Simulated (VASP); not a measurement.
# AgBr (Fm-3m) in VASP: notebook

The runs below take AgBr through single point, with PBEsol.

Everything below comes from runs of VASP 6.6.1. Logs are shortened: lines on timing, memory, paths and dates and some standing lists are left out, and cuts for length are marked.

### Step 1. The cell of the first run

Symmetry: Fm-3m, No. 225, cubic system. Conventional cell: a = 5.926 Å, b = 5.926 Å, c = 5.926 Å, α = 90.00°, β = 90.00°, γ = 90.00°. Within 3.9 Å of Ag (site symmetry m-3m) lie 6 Br at 2.96 Å. Br (site symmetry m-3m) has 6 Ag at 2.96 Å within 3.9 Å.

### Step 2. Single point, PBEsol (I replaced by Br, lengths x 0.960, strained)

Input file INCAR:

```
SYSTEM = AgBr
ALGO = Normal ; EDIFF = 1E-6
ENCUT = 500 ; GGA = PS
GGA_COMPAT = .False. ; ISIF = 2
ISMEAR = 0 ; LASPH = .True.
LCHARG = .True. ; LELF = .True.
LREAL = .False. ; LVHAR = .True.
LWAVE = .False. ; NBANDS = 16
NELM = 120 ; PREC = Accurate
SIGMA = 0.1
```

Input file KPOINTS:

```
k-points
0
Gamma
  6 6 6
  0 0 0
```

Input file POSCAR:

```
AgBr
1.0
    0.0000000000      2.9629948981      2.9629948981
    2.9629948981      0.0000000000      2.9629948981
    2.9629948981      2.9629948981      0.0000000000
Ag Br
1 1
Direct
    0.0000000000      0.0000000000      0.0000000000
    0.5000000000      0.5000000000      0.5000000000
```

Potentials or basis: VASP PAW PBE potentials, release 64 (Ag, Br).

Run with:

```console
> cat potpaw_PBE.64/Ag/POTCAR potpaw_PBE.64/Br/POTCAR > POTCAR
> mpirun -np 1 vasp_std > vasp.out
```

OUTCAR:

```text
SYSTEM = AgBr
   EDIFF = 1E-6
   ENCUT = 500
   GGA = PS
   ISIF = 2
   ISMEAR = 0
   LASPH = .True.
   LREAL = .False.
   NELM = 120
   PREC = Accurate

 ion  position               nearest neighbor table
   1  0.000  0.000  0.000-   2 2.96   2 2.96   2 2.96   2 2.96   2 2.96   2 2.96
   2  0.500  0.500  0.500-   1 2.96   1 2.96   1 2.96   1 2.96   1 2.96   1 2.96

  LATTYP: Found a face centered cubic cell.
 ALAT       =     5.9259897962

  Lattice vectors:

 A1 = (   0.0000000000,   2.9629948981,   2.9629948981)
 A2 = (   2.9629948981,   0.0000000000,   2.9629948981)
 A3 = (   2.9629948981,   2.9629948981,   0.0000000000)

Analysis of symmetry for initial positions (statically):
=====================================================================
 Subroutine PRICEL returns:
 Original cell was already a primitive cell.

 Routine SETGRP: Setting up the symmetry group for a
 face centered cubic supercell.

 Subroutine GETGRP returns: Found 48 space group operations
 (whereof 48 operations were pure point group operations)
 out of a pool of 48 trial point group operations.

The static configuration has the point symmetry O_h .

Analysis of symmetry for dynamics (positions and initial velocities):
=====================================================================
 Subroutine PRICEL returns:
 Original cell was already a primitive cell.

 Routine SETGRP: Setting up the symmetry group for a
 face centered cubic supercell.

 Subroutine GETGRP returns: Found 48 space group operations
 (whereof 48 operations were pure point group operations)
 out of a pool of 48 trial point group operations.

The dynamic configuration has the point symmetry O_h .

 Subroutine INISYM returns: Found 48 space group operations
 (whereof 48 operations are pure point group operations),
 and found     1 'primitive' translations

----------------------------------------------------------------------------------------

                                     Primitive cell

  volume of cell :      52.0263

  direct lattice vectors                    reciprocal lattice vectors
     0.000000000  2.962994898  2.962994898    -0.168748181  0.168748181  0.168748181
     2.962994898  0.000000000  2.962994898     0.168748181 -0.168748181  0.168748181
     2.962994898  2.962994898  0.000000000     0.168748181  0.168748181 -0.168748181

  length of vectors
     4.190307570  4.190307570  4.190307570     0.292280424  0.292280424  0.292280424

  position of ions in fractional coordinates (direct lattice)
     0.000000000  0.000000000  0.000000000
     0.500000000  0.500000000  0.500000000

  ion indices of the primitive-cell ions
   primitive index   ion index
                 1           1
                 2           2

----------------------------------------------------------------------------------------

 KPOINTS: k-points

Automatic generation of k-mesh.
 Grid dimensions read from file:
 generate k-points for:    6    6    6

 Generating k-lattice:

  Cartesian coordinates                     Fractional coordinates (reciprocal lattice)
    -0.028124697  0.028124697  0.028124697     0.166666667  0.000000000  0.000000000
     0.028124697 -0.028124697  0.028124697     0.000000000  0.166666667  0.000000000
     0.028124697  0.028124697 -0.028124697     0.000000000  0.000000000  0.166666667

  Length of vectors
     0.048713404  0.048713404  0.048713404

  Shift w.r.t. Gamma in fractional coordinates (k-lattice)
     0.000000000  0.000000000  0.000000000

 Subroutine IBZKPT returns following result:
 ===========================================

 Found     16 irreducible k-points:

 Following reciprocal coordinates:
            Coordinates               Weight
  0.000000  0.000000  0.000000      1.000000
  0.166667  0.000000  0.000000      8.000000
  0.333333  0.000000  0.000000      8.000000
  0.500000  0.000000  0.000000      4.000000
  0.166667  0.166667  0.000000      6.000000
  0.333333  0.166667  0.000000     24.000000
[... 8 lines left out ...]
 -0.333333  0.333333  0.166667     24.000000
 -0.333333  0.500000  0.166667     12.000000
   k-points           NKPTS =     16   k-points in BZ     NKDIM =     16   number of bands    NBANDS=     16
   number of dos      NEDOS =    301   number of ions     NIONS =      2
   total plane-waves  NPLWV =  32768
   dimension x,y,z NGX =    32 NGY =   32 NGZ =   32
   dimension x,y,z NGXF=    64 NGYF=   64 NGZF=   64
   ions per type =               1   1
   NGX,Y,Z   is equivalent  to a cutoff of  12.70, 12.70, 12.70 a.u.
   NGXF,Y,Z  is equivalent  to a cutoff of  25.39, 25.39, 25.39 a.u.
 SYSTEM =  AgBr
   PREC   = accura    normal or accurate (medium, high low for compatibility)
   ISTART =      0    job   : 0-new  1-cont  2-samecut
   ICHARG =      2    charge: 1-file 2-atom 10-const
   ISPIN  =      1    spin polarized calculation?
   LNONCOLLINEAR =      F non collinear calculations
   LSORBIT =      F    spin-orbit coupling
   LASPH  =      T    aspherical Exc in radial PAW
   ENCUT  =  500.0 eV  36.75 Ry    6.06 a.u.   7.64  7.64  7.64*2*pi/ulx,y,z
   NELM   =    120;   NELMIN=  2; NELMDL= -5     # of ELM steps
   EDIFF  = 0.1E-05   stopping-criterion for ELM
   LREAL  =      F    real-space projection
   EDIFFG = 0.1E-04   stopping-criterion for IOM
   NSW    =      0    number of steps for IOM
   IBRION =     -1    ionic relax: 0-MD 1-quasi-New 2-CG
   NFREE  =      0    steps in history (QN), initial steepest desc. (CG)
   ISIF   =      2    stress and relaxation
   ISYM   =      2    0-nonsym 1-usesym 2-fastsym
   POTIM  = 0.5000    time-step for ionic-motion
   TEBEG  =    0.0;   TEEND  =   0.0 temperature during run
   PSTRESS=    0.0 pullay stress
   NELECT =      18.0000    total number of electrons
   NUPDOWN=      -1.0000    fix difference up-down
   EMIN   =  10.00;   EMAX   =-10.00  energy-range for DOS
   EFERMI =   0.00;   METHOD = LEGACY
   ISMEAR =     0;   SIGMA  =   0.10  broadening in eV -4-tet -1-fermi 0-gaus
   EFERMI_NEDOS =   21; number of points for ismear=-14 and -15
   IALGO  =     38    algorithm
   IMIX   =      4    mixing-type and parameters
     AMIX     =   0.40;   BMIX     =  1.00
     AMIX_MAG =   1.60;   BMIX_MAG =  1.00
  volume/ion in A,a.u.               =      26.01       175.55
  Fermi-wavevector in a.u.,A,eV,Ry     =   1.149277  2.171819 17.971091  1.320838
  Thomas-Fermi vector in A             =   2.285948
   LORBIT       =      0    0 simple, 1 ext, 2 COOP (PROOUT), +10 PAW based schemes
   GGA     = PS    functional components
   LHFCALC =     F    Hartree Fock is set to
   AEXX    =    0.0000 exact exchange contribution
   IVDW    =     0    specifies the selected vdW correction
   LEPSILON=     F    determine dielectric tensor
   LRPA    =     F    only Hartree local field effects (RPA)
 non-spin polarized calculation
 Gauss-broadening in eV      SIGMA  =   0.10
  energy-cutoff  :      500.00
  volume of cell :       52.03
 maximum number of plane-waves:      1363
 NGX is ok and might be reduce to    32
   NGX = 15   NGY = 15   NGZ = 15

 number of electron      18.0000003 magnetization

 Free energy of the ion-electron system (eV)
  ---------------------------------------------------
  ext. energy  EPLUGINS =         0.00000000
  ---------------------------------------------------
  free energy    TOTEN  =        -5.58789893 eV

  energy without entropy =       -5.58789803  energy(sigma->0) =       -5.58789848

 E-fermi :   2.6776     XC(G=0):  -9.6087

 val. band max:        2.3871517496   @ k =   0.5000   0.0000   0.0000
 cond. band min:       2.9311182404   @ k =   0.0000   0.0000   0.0000
 fundamental gap:      0.5439664908
 Fermi energy:         2.6775594071

 k-point     1 :       0.0000    0.0000    0.0000
  band No.  band energies     occupation
      1     -12.1434      2.00000
      2      -0.0629      2.00000
      3      -0.0629      2.00000
      4      -0.0606      2.00000
      5      -0.0606      2.00000
      6      -0.0606      2.00000
[... 8 lines left out ...]
     15      13.6491      0.00000
     16      13.6491      0.00000

 k-point     2 :       0.1667    0.0000    0.0000
  band No.  band energies     occupation
      1     -12.0631      2.00000
      2      -0.6154      2.00000
      3      -0.5499      2.00000
      4      -0.5499      2.00000
      5      -0.0014      2.00000
      6      -0.0014      2.00000
[... 8 lines left out ...]
     15      13.1393      0.00000
     16      13.2426      0.00000

 k-point     3 :       0.3333    0.0000    0.0000
  band No.  band energies     occupation
      1     -11.8938      2.00000
      2      -1.7419      2.00000
      3      -1.0584      2.00000
      4      -1.0584      2.00000
      5       0.1214      2.00000
      6       0.1214      2.00000
[... 8 lines left out ...]
     15      14.2471      0.00000
     16      14.2471      0.00000

 k-point     4 :       0.5000    0.0000    0.0000
  band No.  band energies     occupation
      1     -11.8041      2.00000
      2      -2.1980      2.00000
      3      -1.2434      2.00000
      4      -1.2434      2.00000
      5       0.1849      2.00000
      6       0.1849      2.00000
[... 8 lines left out ...]
     15      15.4447      0.00000
     16      15.4447      0.00000
[... 172 lines left out ...]
 k-point    14 :       0.5000    0.3333    0.1667
  band No.  band energies     occupation
      1     -11.8139      2.00000
      2      -1.6577      2.00000
      3      -1.0567      2.00000
      4      -0.7239      2.00000
      5       0.0998      2.00000
      6       0.1811      2.00000
[... 8 lines left out ...]
     15      15.8935      0.00000
     16      16.9580      0.00000

 k-point    15 :      -0.3333    0.3333    0.1667
  band No.  band energies     occupation
      1     -11.7647      2.00000
      2      -1.5653      2.00000
      3      -1.0851      2.00000
      4      -1.0732      2.00000
      5       0.1418      2.00000
      6       0.2034      2.00000
[... 8 lines left out ...]
     15      14.6935      0.00000
     16      16.7070      0.00000

 k-point    16 :      -0.3333    0.5000    0.1667
  band No.  band energies     occupation
      1     -11.7568      2.00000
      2      -1.1634      2.00000
      3      -1.0894      2.00000
      4      -0.7670      2.00000
      5       0.2471      2.00000
      6       0.2700      2.00000
[... 8 lines left out ...]
     15      15.6776      0.00000
     16      17.0489      0.00000

------------------------ aborting loop because EDIFF is reached ----------------------------------------

  FORCE on cell =-STRESS in cart. coord.  units (eV):
  Direction    XX          YY          ZZ          XY          YZ          ZX
  --------------------------------------------------------------------------------------
  -------------------------------------------------------------------------------------
  Total       -1.5593340     -1.5593340     -1.5593340      0.0000000     -0.0000000      0.0000000
  in kB      -48.0205393    -48.0205393    -48.0205393      0.0000000     -0.0000000      0.0000000
  external PRESSURE =     -48.0205393 kB  Pullay stress =       0.0000000 kB

 VOLUME and BASIS-vectors are now :
 -----------------------------------------------------------------------------
  energy-cutoff  :      500.00
  volume of cell :       52.03
      direct lattice vectors                 reciprocal lattice vectors
     0.000000000  2.962994898  2.962994898    -0.168748181  0.168748181  0.168748181
     2.962994898  0.000000000  2.962994898     0.168748181 -0.168748181  0.168748181
     2.962994898  2.962994898  0.000000000     0.168748181  0.168748181 -0.168748181

 POSITION                                       TOTAL-FORCE (eV/Angst)
 -----------------------------------------------------------------------------------
      0.00000      0.00000      0.00000         0.000000     -0.000000      0.000000
      2.96299      2.96299      2.96299        -0.000000      0.000000     -0.000000
 -----------------------------------------------------------------------------------
    total drift:                                0.000000     -0.000000     -0.000000

  FREE ENERGIE OF THE ION-ELECTRON SYSTEM (eV)
  ---------------------------------------------------
  free  energy   TOTEN  =        -5.5878989334 eV

  energy  without entropy=       -5.5878980317  energy(sigma->0) =       -5.58789848
```

Wall time 18 s (1 thread of AMD EPYC 7R43 (Zen 3), shared host); peak memory 0.14 GiB.

Results:

```yaml
Free_energy: -5.5879 eV
Pressure: -4.8 GPa
Band_gap_on_the_k_mesh: 0.54 eV (least direct gap 2.16 eV)
```

Levels at points of the mesh, in eV from the valence-band top:
| k point | band 5 | band 6 | band 7 | band 8 | band 9 | band 10 | band 11 | band 12 | band 13 | band 14 |
| --- | --- | --- | --- | --- | --- | --- | --- | --- | --- | --- |
| (0.00, 0.00, 0.00) | -2.45 | -2.45 | -1.62 | -1.62 | -1.62 | 0.54 | 9.83 | 9.83 | 9.83 | 11.06 |
| (0.50, 0.00, 0.00) | -2.20 | -2.20 | -1.90 | 0.00 | 0.00 | 3.80 | 5.97 | 6.80 | 6.80 | 11.80 |
| (0.50, 0.50, 0.00) | -2.40 | -2.32 | -2.12 | -2.12 | -2.08 | 1.66 | 7.06 | 8.53 | 10.45 | 10.45 |

Caveat: the cell differs from its parent crystal (I replaced by Br, lengths x 0.960, strained); the cell stands under tension; semilocal functionals underestimate gaps, and a narrow one can read as zero; the PAW data sets were made with another functional, which shifts forces and pressure a little. A k mesh can miss the band edges.

### Step 3. Single point, PBEsol (I replaced by Br, lengths x 0.960, strained)

Input file INCAR:

```
ALGO     = Normal         # electronic algorithm
EDIFF    = 1E-6           # SCF threshold, eV
ENCUT    = 500            # plane-wave cutoff, eV
GGA      = PS             # functional
GGA_COMPAT= F            
ISIF     = 2              # what is computed and relaxed
ISMEAR   = 0              # smearing method
LASPH    = T              # aspherical terms in the spheres
LCHARG   = T              # write CHGCAR
LELF     = T              # ELF
LREAL    = F              # projectors in reciprocal space
LVHAR    = T            
LWAVE    = F              # write WAVECAR
NBANDS   = 16             # bands
NELM     = 120            # most SCF steps
PREC     = Accurate       # precision mode
SIGMA    = 0.02           # smearing width, eV
```

Input file KPOINTS:

```
k-points
0
Gamma
  10 10 10
```

POSCAR is that of step 2.

Potentials or basis: VASP PAW PBE potentials, release 64 (Ag, Br).

Run with:

```console
> cat potpaw_PBE.64/Ag/POTCAR potpaw_PBE.64/Br/POTCAR > POTCAR
> mpirun -np 1 vasp_std > vasp.out
```

OUTCAR:

```text
EDIFF = 1E-6
   ENCUT = 500
   GGA = PS
   ISIF = 2
   ISMEAR = 0
   LASPH = T
   LREAL = F
   NELM = 120
   PREC = Accurate

 ion  position               nearest neighbor table
   1  0.000  0.000  0.000-   2 2.96   2 2.96   2 2.96   2 2.96   2 2.96   2 2.96
   2  0.500  0.500  0.500-   1 2.96   1 2.96   1 2.96   1 2.96   1 2.96   1 2.96

  LATTYP: Found a face centered cubic cell.
 ALAT       =     5.9259897962

  Lattice vectors:

 A1 = (   0.0000000000,   2.9629948981,   2.9629948981)
 A2 = (   2.9629948981,   0.0000000000,   2.9629948981)
 A3 = (   2.9629948981,   2.9629948981,   0.0000000000)

Analysis of symmetry for initial positions (statically):
=====================================================================
 Subroutine PRICEL returns:
 Original cell was already a primitive cell.

 Routine SETGRP: Setting up the symmetry group for a
 face centered cubic supercell.

 Subroutine GETGRP returns: Found 48 space group operations
 (whereof 48 operations were pure point group operations)
 out of a pool of 48 trial point group operations.

The static configuration has the point symmetry O_h .

Analysis of symmetry for dynamics (positions and initial velocities):
[... 159 lines left out ...]
 E-fermi :   2.4674     XC(G=0):  -9.6091

 val. band max:        2.3861614492   @ k =   0.5000   0.0000   0.0000
 cond. band min:       2.9307161578   @ k =   0.0000   0.0000   0.0000
 fundamental gap:      0.5445547086
 Fermi energy:         2.4673768396

 k-point     1 :       0.0000    0.0000    0.0000
  band No.  band energies     occupation
      1     -12.1451      2.00000
      2      -0.0630      2.00000
      3      -0.0630      2.00000
      4      -0.0607      2.00000
      5      -0.0607      2.00000
      6      -0.0607      2.00000
[... 433 lines left out ...]
      3      -0.5352      2.00000
      4      -0.4690      2.00000
      5      -0.0904      2.00000
      6       0.1668      2.00000
[... 8 lines left out ...]
     15      16.4498      0.00000
     16      17.1369      0.00000

 [... further k-points ...]

------------------------ aborting loop because EDIFF is reached ----------------------------------------

  FORCE on cell =-STRESS in cart. coord.  units (eV):
  Direction    XX          YY          ZZ          XY          YZ          ZX
  --------------------------------------------------------------------------------------
  -------------------------------------------------------------------------------------
  Total       -1.5638533     -1.5638533     -1.5638533      0.0000000      0.0000000     -0.0000000
  in kB      -48.1597121    -48.1597121    -48.1597121      0.0000000      0.0000000     -0.0000000
  external PRESSURE =     -48.1597121 kB  Pullay stress =       0.0000000 kB

 VOLUME and BASIS-vectors are now :
 -----------------------------------------------------------------------------
  energy-cutoff  :      500.00
  volume of cell :       52.03
      direct lattice vectors                 reciprocal lattice vectors
     0.000000000  2.962994898  2.962994898    -0.168748181  0.168748181  0.168748181
     2.962994898  0.000000000  2.962994898     0.168748181 -0.168748181  0.168748181
     2.962994898  2.962994898  0.000000000     0.168748181  0.168748181 -0.168748181

 POSITION                                       TOTAL-FORCE (eV/Angst)
 -----------------------------------------------------------------------------------
      0.00000      0.00000      0.00000        -0.000000     -0.000000      0.000000
      2.96299      2.96299      2.96299         0.000000      0.000000     -0.000000
 -----------------------------------------------------------------------------------
    total drift:                                0.000000     -0.000000     -0.000000

  FREE ENERGIE OF THE ION-ELECTRON SYSTEM (eV)
  ---------------------------------------------------
  free  energy   TOTEN  =        -5.5890145453 eV

  energy  without entropy=       -5.5890145453  energy(sigma->0) =       -5.58901455
```

It took 34 s on 1 thread of AMD EPYC 7R43 (Zen 3), shared host; peak memory 0.15 GiB.

Results:

```yaml
Free_energy: -5.5890 eV
Pressure: -4.8 GPa
Band_gap_on_the_k_mesh: 0.54 eV (least direct gap 2.16 eV)
```

Caveat: the cell differs from its parent crystal (I replaced by Br, lengths x 0.960, strained); the cell stands under tension; semilocal functionals underestimate gaps, and a narrow one can read as zero; the PAW data sets were made with another functional, which shifts forces and pressure a little. A k mesh can miss the band edges.
